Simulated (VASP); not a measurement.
Here is a VASP 6.6.1 calculation.

Contents of INCAR:

```
PREC = Accurate
ENCUT = 600
EDIFF = 1E-6
ISMEAR = 0
SIGMA = 0.01
LREAL = F
LASPH = T
NELM = 120
ALGO = Normal
ISIF = 2
LWAVE = F
LCHARG = F
GGA = CA
NBANDS = 28
GGA_COMPAT = F
```

Contents of KPOINTS:

```
Automatic mesh
0
Gamma
  4 4 4
```

POSCAR

```
BaZrO3
1.0
    4.1473627051      0.0000000000      0.0000000000
    0.0000000000      4.1473627051      0.0000000000
    0.0000000000      0.0000000000      4.1473627051
Ba Zr O
1 1 3
Direct
    0.0000000000      0.0000000000      0.0000000000
    0.5000000000      0.5000000000      0.5000000000
    0.0000000000      0.5000000000      0.5000000000
    0.5000000000      0.0000000000      0.5000000000
    0.5000000000      0.5000000000      0.0000000000
```

Potentials or basis: VASP PAW LDA potentials, release 64 (Ba_sv, Zr_sv, O).

The run is started by

```bash
$ cat potpaw_LDA.64/Ba_sv/POTCAR potpaw_LDA.64/Zr_sv/POTCAR potpaw_LDA.64/O/POTCAR > POTCAR
$ mpirun -np 1 vasp_std > vasp.out
```

Question: What does it give for the pressure?

Answer: 1.4 GPa.

Question: Estimate the band gap on the k mesh.

Answer: 3.13 eV (least direct gap 3.31 eV).

Caveat: spin-orbit coupling is left out, which moves the levels of the heavy elements. Expect the measured gap to be larger: semilocal functionals such as LDA lack the derivative discontinuity.

Cost: the LDA single point behind this (5 atoms in its input) took 31 s of wall time on one MPI rank of Intel Xeon (Emerald Rapids). The host was shared, so the time is rough.
